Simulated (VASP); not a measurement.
# WC (P-6m2) in VASP: single point with PBEsol

Aim: the single point of WC with PBEsol.

Program: VASP 6.6.1. These are calculated values, not measurements. Logs are shortened: lines on timing, memory, paths and dates and some standing lists are left out, and cuts for length are marked.

## (1) The cell of the first run

Symmetry: P-6m2, No. 187, hexagonal system. The conventional cell has a = 2.899 Å, b = 2.899 Å, c = 2.828 Å, α = 90.00°, β = 90.00°, γ = 120.00°. Within 2.9 Å of W (site symmetry -6m2) lie 6 C at 2.19 Å and 8 W at 2.83 to 2.90 Å. Within 2.9 Å of C (site symmetry -6m2) lie 6 W at 2.19 Å and 8 C at 2.83 to 2.90 Å.

## (2) Single point, PBEsol

File POSCAR:

```
WC
1.0
    2.8985875197      0.0000000000      0.0000000000
   -1.4492937599      2.5102504272      0.0000000000
    0.0000000000      0.0000000000      2.8280390826
W C
1 1
Direct
    0.0000000000      0.0000000000      0.0000000000
    0.3333333333      0.6666666667      0.5000000000
```

File INCAR.step1:

```
PREC = Accurate
ENCUT = 520
EDIFF = 1E-6
ISMEAR = 0
SIGMA = 0.1
LREAL = False
LASPH = True
NELM = 120
ALGO = Normal
ISIF = 2
LWAVE = False
LCHARG = True
LMAXMIX = 4
GGA = PS
NBANDS = 16
GGA_COMPAT = False
NEDOS = 2001
LORBIT = 11
```

File KPOINTS.step1:

```
Automatic mesh
0
Gamma
  18 18 14
```

File INCAR.step2:

```
PREC = Accurate
ENCUT = 520
EDIFF = 1E-6
ISMEAR = -5
SIGMA = 0.1
LREAL = False
LASPH = True
NELM = 120
ALGO = Normal
ISIF = 2
LWAVE = False
LCHARG = False
LMAXMIX = 4
GGA = PS
LORBIT = 11
NBANDS = 16
NEDOS = 2001
ICHARG = 11
GGA_COMPAT = False
```

File KPOINTS.step2:

```
Automatic mesh
0
Gamma
  27 27 21
```

Potentials or basis: VASP PAW PBE potentials, release 64 (W_sv, C).

Started as:

```sh
> cat potpaw_PBE.64/W_sv/POTCAR potpaw_PBE.64/C/POTCAR > POTCAR
> cp INCAR.step1 INCAR
> cp KPOINTS.step1 KPOINTS
> mpirun -np 1 vasp_std > vasp.out
> cp INCAR.step2 INCAR
> cp KPOINTS.step2 KPOINTS
> mpirun -np 1 vasp_std > vasp.out
```

OUTCAR:

```text
PREC = Accurate
   ENCUT = 520
   EDIFF = 1E-6
   ISMEAR = -5
   LREAL = False
   LASPH = True
   NELM = 120
   ISIF = 2
   GGA = PS
   LORBIT = 11
   ICHARG = 11

 ion  position               nearest neighbor table
   1  0.000  0.000  0.000-   2 2.19   2 2.19   2 2.19   2 2.19   2 2.19   2 2.19
   2  0.333  0.667  0.500-   1 2.19   1 2.19   1 2.19   1 2.19   1 2.19   1 2.19

  LATTYP: Found a hexagonal cell.
 ALAT       =     2.8985875197
 C/A-ratio  =     0.9756610982

  Lattice vectors:

 A1 = (   2.8985875197,   0.0000000000,   0.0000000000)
 A2 = (  -1.4492937599,   2.5102504272,   0.0000000000)
 A3 = (   0.0000000000,   0.0000000000,   2.8280390826)

Analysis of symmetry for initial positions (statically):
=====================================================================
 Subroutine PRICEL returns:
 Original cell was already a primitive cell.

 Routine SETGRP: Setting up the symmetry group for a
 hexagonal supercell.

 Subroutine GETGRP returns: Found 12 space group operations
 (whereof 12 operations were pure point group operations)
 out of a pool of 24 trial point group operations.

The static configuration has the point symmetry D_3h.

Analysis of symmetry for dynamics (positions and initial velocities):
=====================================================================
 Subroutine PRICEL returns:
 Original cell was already a primitive cell.

 Routine SETGRP: Setting up the symmetry group for a
 hexagonal supercell.

 Subroutine GETGRP returns: Found 12 space group operations
 (whereof 12 operations were pure point group operations)
 out of a pool of 24 trial point group operations.

The dynamic configuration has the point symmetry D_3h.

 Subroutine INISYM returns: Found 12 space group operations
 (whereof 12 operations are pure point group operations),
 and found     1 'primitive' translations

----------------------------------------------------------------------------------------

                                     Primitive cell

  volume of cell :      20.5773

  direct lattice vectors                    reciprocal lattice vectors
     2.898587520  0.000000000  0.000000000     0.344995621  0.199183314  0.000000000
    -1.449293760  2.510250427  0.000000000     0.000000000  0.398366629  0.000000000
     0.000000000  0.000000000  2.828039083     0.000000000  0.000000000  0.353601903

  length of vectors
     2.898587520  2.898587520  2.828039083     0.398366629  0.398366629  0.353601903

  position of ions in fractional coordinates (direct lattice)
     0.000000000  0.000000000  0.000000000
     0.333333333  0.666666667  0.500000000

  ion indices of the primitive-cell ions
   primitive index   ion index
                 1           1
                 2           2

----------------------------------------------------------------------------------------

 KPOINTS: Automatic mesh

Automatic generation of k-mesh.
 Grid dimensions read from file:
 generate k-points for:   27   27   21

 Generating k-lattice:

  Cartesian coordinates                     Fractional coordinates (reciprocal lattice)
     0.012777616  0.007377160  0.000000000     0.037037037  0.000000000  0.000000000
     0.000000000  0.014754320  0.000000000     0.000000000  0.037037037  0.000000000
     0.000000000  0.000000000  0.016838186     0.000000000  0.000000000  0.047619048

  Length of vectors
     0.014754320  0.014754320  0.016838186

  Shift w.r.t. Gamma in fractional coordinates (k-lattice)
     0.000000000  0.000000000  0.000000000

 TETIRR: Found  15156 inequivalent tetrahedra from    91854

 Subroutine IBZKPT returns following result:
 ===========================================

 Found    825 irreducible k-points:

 Following reciprocal coordinates:
            Coordinates               Weight
  0.000000  0.000000  0.000000      1.000000
  0.037037  0.000000  0.000000      6.000000
  0.074074  0.000000  0.000000      6.000000
  0.111111  0.000000  0.000000      6.000000
  0.148148  0.000000  0.000000      6.000000
  0.185185  0.000000  0.000000      6.000000
[... 16 lines left out ...]
  0.333333  0.037037  0.000000     12.000000
  0.370370  0.037037  0.000000     12.000000
 [... further k-points ...]
   k-points           NKPTS =    825   k-points in BZ     NKDIM =    825   number of bands    NBANDS=     16
   number of dos      NEDOS =   2001   number of ions     NIONS =      2
   total plane-waves  NPLWV =  13824
   dimension x,y,z NGX =    24 NGY =   24 NGZ =   24
   dimension x,y,z NGXF=    48 NGYF=   48 NGZF=   48
   ions per type =               1   1
   NGX,Y,Z   is equivalent  to a cutoff of  13.76, 13.76, 14.11 a.u.
   NGXF,Y,Z  is equivalent  to a cutoff of  27.53, 27.53, 28.22 a.u.
 SYSTEM =  unknown system
   PREC   = accura    normal or accurate (medium, high low for compatibility)
   ISTART =      0    job   : 0-new  1-cont  2-samecut
   ICHARG =     11    charge: 1-file 2-atom 10-const
   ISPIN  =      1    spin polarized calculation?
   LNONCOLLINEAR =      F non collinear calculations
   LSORBIT =      F    spin-orbit coupling
   LASPH  =      T    aspherical Exc in radial PAW
   ENCUT  =  520.0 eV  38.22 Ry    6.18 a.u.   5.39  5.39  5.26*2*pi/ulx,y,z
   NELM   =    120;   NELMIN=  2; NELMDL=  0     # of ELM steps
   EDIFF  = 0.1E-05   stopping-criterion for ELM
   LREAL  =      F    real-space projection
   EDIFFG = 0.1E-04   stopping-criterion for IOM
   NSW    =      0    number of steps for IOM
   IBRION =     -1    ionic relax: 0-MD 1-quasi-New 2-CG
   NFREE  =      0    steps in history (QN), initial steepest desc. (CG)
   ISIF   =      2    stress and relaxation
   ISYM   =      2    0-nonsym 1-usesym 2-fastsym
   POTIM  = 0.5000    time-step for ionic-motion
   TEBEG  =    0.0;   TEEND  =   0.0 temperature during run
   PSTRESS=    0.0 pullay stress
   NELECT =      18.0000    total number of electrons
   NUPDOWN=      -1.0000    fix difference up-down
   EMIN   =  10.00;   EMAX   =-10.00  energy-range for DOS
   EFERMI =   0.00;   METHOD = LEGACY
   ISMEAR =    -5;   SIGMA  =   0.10  broadening in eV -4-tet -1-fermi 0-gaus
   EFERMI_NEDOS =   21; number of points for ismear=-14 and -15
   IALGO  =     38    algorithm
   IMIX   =      4    mixing-type and parameters
     AMIX     =   0.40;   BMIX     =  1.00
     AMIX_MAG =   1.60;   BMIX_MAG =  1.00
  volume/ion in A,a.u.               =      10.29        69.43
  Fermi-wavevector in a.u.,A,eV,Ry     =   1.565679  2.958704 33.352649  2.451351
  Thomas-Fermi vector in A             =   2.668119
   LORBIT       =     11    0 simple, 1 ext, 2 COOP (PROOUT), +10 PAW based schemes
   GGA     = PS    functional components
   LHFCALC =     F    Hartree Fock is set to
   AEXX    =    0.0000 exact exchange contribution
   IVDW    =     0    specifies the selected vdW correction
   LEPSILON=     F    determine dielectric tensor
   LRPA    =     F    only Hartree local field effects (RPA)
 non-spin polarized calculation
 Fermi weights with tetrahedron method with Bloechl corrections
  energy-cutoff  :      520.00
  volume of cell :       20.58
 maximum number of plane-waves:       577
 NGX is ok and might be reduce to    24

 number of electron      18.0000001 magnetization

 Free energy of the ion-electron system (eV)
  ---------------------------------------------------
  ext. energy  EPLUGINS =         0.00000000
  ---------------------------------------------------
  free energy    TOTEN  =       -23.89962154 eV

  energy without entropy =      -23.89962154  energy(sigma->0) =      -23.89962154

 E-fermi :  11.0351     XC(G=0): -13.9747

 val. band max:       11.0868327270   @ k =   0.3333   0.2222   0.0000
 cond. band min:      11.0328548911   @ k =   0.0741   0.0370   0.3333
 fundamental gap:     -0.0539778359
 Fermi energy:        11.0351435203

 k-point     1 :       0.0000    0.0000    0.0000
  band No.  band energies     occupation
      1     -62.8637      2.00000
      2     -26.8492      2.00000
      3     -26.7448      2.00000
      4     -26.7448      2.00000
      5      -3.4396      2.00000
      6       6.6747      2.00000
[... 8 lines left out ...]
     15      25.4420      0.00000
     16      27.8330      0.00000

 k-point     2 :       0.0370    0.0000    0.0000
  band No.  band energies     occupation
      1     -62.8629      2.00000
      2     -26.8477      2.00000
      3     -26.7569      2.00000
      4     -26.7476      2.00000
      5      -3.4025      2.00000
      6       6.6903      2.00000
[... 8 lines left out ...]
     15      25.3460      0.00000
     16      27.9117      0.00000

 k-point     3 :       0.0741    0.0000    0.0000
  band No.  band energies     occupation
      1     -62.8605      2.00000
      2     -26.8431      2.00000
      3     -26.7924      2.00000
      4     -26.7556      2.00000
      5      -3.2926      2.00000
      6       6.7194      2.00000
[... 8 lines left out ...]
     15      25.1348      0.00000
     16      28.1412      0.00000

 k-point     4 :       0.1111    0.0000    0.0000
  band No.  band energies     occupation
      1     -62.8566      2.00000
      2     -26.8489      2.00000
      3     -26.8358      2.00000
      4     -26.7684      2.00000
      5      -3.1137      2.00000
      6       6.6834      2.00000
[... 8 lines left out ...]
     15      24.9228      0.00000
     16      28.5112      0.00000

 k-point     5 :       0.1481    0.0000    0.0000
  band No.  band energies     occupation
      1     -62.8515      2.00000
      2     -26.9231      2.00000
      3     -26.8260      2.00000
      4     -26.7853      2.00000
      5      -2.8722      2.00000
      6       6.4742      2.00000
[... 8 lines left out ...]
     15      24.7797      0.00000
     16      29.0032      0.00000

 k-point     6 :       0.1852    0.0000    0.0000
  band No.  band energies     occupation
      1     -62.8453      2.00000
      2     -27.0103      2.00000
      3     -26.8144      2.00000
      4     -26.8054      2.00000
      5      -2.5764      2.00000
      6       6.1404      2.00000
[... 8 lines left out ...]
     15      24.7530      0.00000
     16      29.6011      0.00000
[... 267 lines left out ...]
 k-point    21 :       0.2593    0.0370    0.0000
  band No.  band energies     occupation
      1     -62.8276      2.00000
      2     -27.2531      2.00000
      3     -26.8671      2.00000
      4     -26.7807      2.00000
      5      -1.6516      2.00000
      6       5.2049      2.00000
[... 8 lines left out ...]
     15      25.4504      0.00000
     16      28.9501      0.00000

 k-point    22 :       0.2963    0.0370    0.0000
  band No.  band energies     occupation
      1     -62.8208      2.00000
      2     -27.3438      2.00000
      3     -26.8896      2.00000
      4     -26.7678      2.00000
      5      -1.2635      2.00000
      6       4.8734      2.00000
[... 8 lines left out ...]
     15      25.9306      0.00000
     16      28.1192      0.00000

 k-point    23 :       0.3333    0.0370    0.0000
  band No.  band energies     occupation
      1     -62.8147      2.00000
      2     -27.4249      2.00000
      3     -26.9098      2.00000
      4     -26.7562      2.00000
      5      -0.8866      2.00000
      6       4.5806      2.00000
[... 8 lines left out ...]
     15      26.0186      0.00000
     16      27.7126      0.00000

 k-point    24 :       0.3704    0.0370    0.0000
  band No.  band energies     occupation
      1     -62.8096      2.00000
      2     -27.4922      2.00000
      3     -26.9267      2.00000
      4     -26.7464      2.00000
      5      -0.5448      2.00000
      6       4.3350      2.00000
[... 8 lines left out ...]
     15      25.3947      0.00000
     16      28.0944      0.00000

 [... further k-points ...]

------------------------ aborting loop because EDIFF is reached ----------------------------------------

  FORCE on cell =-STRESS in cart. coord.  units (eV):
  Direction    XX          YY          ZZ          XY          YZ          ZX
  --------------------------------------------------------------------------------------
  -------------------------------------------------------------------------------------
  Total        0.1300599      0.1300599      0.1677069     -0.0000000     -0.0000000      0.0000000
  in kB       10.1266367     10.1266367     13.0578793     -0.0000000     -0.0000000      0.0000000
  external PRESSURE =      11.1037176 kB  Pullay stress =       0.0000000 kB

 VOLUME and BASIS-vectors are now :
 -----------------------------------------------------------------------------
  energy-cutoff  :      520.00
  volume of cell :       20.58
      direct lattice vectors                 reciprocal lattice vectors
     2.898587520  0.000000000  0.000000000     0.344995621  0.199183314  0.000000000
    -1.449293760  2.510250427  0.000000000     0.000000000  0.398366629  0.000000000
     0.000000000  0.000000000  2.828039083     0.000000000  0.000000000  0.353601903

 POSITION                                       TOTAL-FORCE (eV/Angst)
 -----------------------------------------------------------------------------------
      0.00000      0.00000      0.00000         0.000000      0.000000      0.000000
     -0.00000      1.67350      1.41402        -0.000000     -0.000000      0.000000
 -----------------------------------------------------------------------------------
    total drift:                                0.000003     -0.000002      0.000000

  FREE ENERGIE OF THE ION-ELECTRON SYSTEM (eV)
  ---------------------------------------------------
  free  energy   TOTEN  =       -23.8996215402 eV

  energy  without entropy=      -23.8996215402  energy(sigma->0) =      -23.89962154

 total charge

# of ion       s       p       d       tot
------------------------------------------
    1        2.353   6.435   3.433  12.221
    2        0.849   1.571   0.000   2.419
--------------------------------------------------
tot          3.202   8.006   3.433  14.641
```

It took 2.4 min on 1 thread of Intel Xeon (Emerald Rapids), shared host; peak memory 0.4 GiB.

Results:

| Item | Value |
| --- | --- |
| Valence electrons inside the program's atomic spheres | W 12.22; C 2.42 |

Levels at points of the mesh, in eV from the Fermi level:
```
           k point  band 5  band 6  band 7  band 8  band 9  band 10  band 11  band 12  band 13  band 14
(0.00, 0.00, 0.00)  -14.47   -4.36   -3.35   -3.35    0.14     3.28     3.28     5.72     5.72     6.48
```

Caveat: the PAW data sets were made with another functional, which shifts forces and pressure a little; spin-orbit coupling is left out, which moves the levels of the heavy elements.
